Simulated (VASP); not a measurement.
## HfTi2Ge3: single point with PBE

Crystal: HfTi2Ge3.

```
Hf Ti Ge
1.0
     5.40441    0.00000    0.00000
    -2.70221    4.68036    0.00000
     0.00000    0.00000    4.24315
Hf Ti Ge
1 2 3
Direct
  0.00000 0.00000 0.00000
  0.33333 0.66667 0.00000
  0.66667 0.33333 0.00000
  0.50000 0.00000 0.50000
  0.50000 0.50000 0.50000
  0.00000 0.50000 0.50000
```

The cell was generated, and may not be a known phase.

```json
{
 "Program": "VASP 6.6.1",
 "Task": "single point",
 "Functional": "PBE",
 "Potentials or basis": "VASP PAW PBE potentials, release 64 (Hf_pv, Ti_sv, Ge_d)",
 "Cutoff": "500 eV",
 "k mesh": "4 × 4 × 4",
 "Occupations": "gaussian, width 0.2 eV",
 "Spin": "no spin polarisation",
 "Dipole correction": "no",
 "Further INCAR settings": "ALGO = Normal; EDIFF = 1e-06; NBANDS = 47"
}
```

| Item | Value |
| --- | --- |
| Pressure | -0.1 GPa |
| Band gap on the k mesh | zero (bands 38 and 39 overlap by 0.45 eV) |

Stress tensor (GPa, compression positive):
```
-0.14  0.00  0.00
 0.00 -0.14  0.00
 0.00  0.00  0.11
```

Levels at points of the mesh, in eV from the Fermi level:
| k point | band 36 | band 37 | band 38 | band 39 | band 40 | band 41 |
| --- | --- | --- | --- | --- | --- | --- |
| (0.00, 0.00, 0.00) | -1.92 | -0.92 | -0.03 | -0.03 | 0.85 | 0.85 |
| (0.50, 0.00, 0.00) | -1.35 | -1.28 | -0.54 | 0.60 | 1.18 | 1.39 |
| (0.00, 0.00, 0.50) | -0.63 | -0.30 | -0.30 | 0.58 | 0.93 | 0.93 |
| (0.50, 0.00, 0.50) | -0.78 | -0.32 | -0.15 | 0.18 | 0.20 | 0.24 |

It took 41 s on 1 thread of Intel Xeon 8481C, with other jobs on the host, peak memory 0.24 GiB.

Caveat: the k points lie up to 0.37 Å⁻¹ apart; spin-orbit coupling is left out, which moves the levels of the heavy elements.
